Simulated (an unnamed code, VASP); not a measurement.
**One calculation of SiO2, two programs**

```
Si O
1.0
     0.00000    4.69873    7.34186
     2.34720    0.00000    7.34186
     2.34720    4.76402    0.10203
Si O
4 8
Direct
  0.56475 0.56285 0.93758
  0.31607 0.30958 0.68170
  0.68525 0.68715 0.31242
  0.93393 0.94042 0.56830
  0.62500 0.12500 0.62500
  0.62500 0.62500 0.12500
  0.62500 0.62500 0.62500
  0.12500 0.62500 0.62500
  0.18168 0.82147 0.19042
  0.81083 0.18775 0.81797
  0.43917 0.06225 0.43203
  0.06832 0.42853 0.05958
```

Change from the starting cell: shear of c along a, cell held, atoms relaxed: +3.0 %.

Alike in both runs: functional LDA; k mesh 6 × 6 × 6; occupations gaussian, width 0.02 eV; no spin polarisation.

The unnamed code relaxed the structure, and its values are those at the end. VASP's run is a single point on that final structure, the one shown.

|  | VASP | unnamed code |
| --- | --- | --- |
| version | VASP 6.6.1 | unnamed code |
| potentials or method | VASP PAW LDA potentials, release 64 (Si, O), cutoff 520 eV | scalar-relativistic, plane waves, PAW |
| valence electrons in the cell | 64 | 64 |

|  | VASP | unnamed code | unnamed code less VASP |
| --- | --- | --- | --- |
| gap on the k mesh at the Fermi level (eV) | 5.58 | 5.58 | -0.002 |
| least direct gap on the mesh (eV) | 5.58 | 5.58 | -0.002 |
| pressure (GPa) | 0.6 | 0.0 | -0.61 |
| rms of the force components (eV/Å) | 0.018 | 0.002 | -0.0154 |

LDA's correlation is that of Perdew and Zunger in VASP and of Perdew and Wang (1992) in the unnamed code. The unnamed code's warnings: stress scf threshold loose.

Cost of the runs:

- unnamed code: 43 s of wall time on 2 threads of a virtual AMD Turin (Zen 5), started by `dft run input.yaml --threads 2 --pin off --max-ram 5120MiB --backend cpu --events-out ev --progress --plain --runs-dir out`.

Each time is that of a single run on a shared host, so it is rough. The unnamed code's time covers its whole relaxation, of 4 steps. The unnamed code was a development build.
